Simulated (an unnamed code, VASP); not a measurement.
One calculation of Al2Ru, two programs

```
CELL_PARAMETERS angstrom
0.00000 4.14757 4.55973
2.16611 0.00000 4.55973
2.16611 4.14757 0.00000
ATOMIC_POSITIONS crystal
Al 0.07890 0.42110 0.07890
Al 0.42110 0.07890 0.42110
Al 0.17110 0.82890 0.17110
Al 0.82890 0.17110 0.82890
Ru 0.75000 0.75000 0.75000
Ru 0.50000 0.50000 0.50000
```

Change from the starting cell: volume 13.655 Å^3 an atom, stretch along a over the lengths across it, relative to the relaxed cell 0.8864.

Alike in both runs: task single point; functional LDA; k mesh 10 × 10 × 10; occupations gaussian, width 0.03 eV; no spin polarisation.

```csv
,VASP,unnamed code
version,VASP 6.6.1,unnamed code
potentials or method,"VASP PAW LDA potentials, release 64 (Al, Ru_pv)","scalar-relativistic, plane waves, PAW"
plane-wave cutoff (eV),520,420
valence electrons in the cell,40,44
```

|  | VASP | unnamed code | unnamed code less VASP |
| --- | --- | --- | --- |
| gap on the k mesh at the Fermi level (eV) | none | none | - |
| pressure (GPa) | -0.6 | -1.1 | -0.45 |
| traceless stress, the component that is largest in VASP (GPa) | 21.47 | 21.41 | -0.063 |
| rms of the force components (eV/Å) | 0.221 | 0.221 | -0.0001 |

The unnamed code warns that its potentials were made for another functional, while VASP's fit it. LDA's correlation is that of Perdew and Zunger in VASP and of Perdew and Wang (1992) in the unnamed code. Atom by atom the forces differ by 0.000 eV/Å (rms over components). A gap of «none» marks a metal or a gap that the smearing closes. VASP's potentials hold 40 valence electrons a cell and the unnamed code's 44, so a difference there can come from the potentials and not from the codes.

Time and hardware:

- unnamed code: 13 s of wall time on 4 threads of an Arm Neoverse N1, started by `dft run input.yaml --threads 4 --pin off --max-ram 8192MiB --backend cpu --events-out ev --progress --plain --runs-dir out`.

Each time is that of a single run on a shared host, so it is rough. A run may also have computed things that aren't shown. The unnamed code was a development build. These times show the scale of the cost.
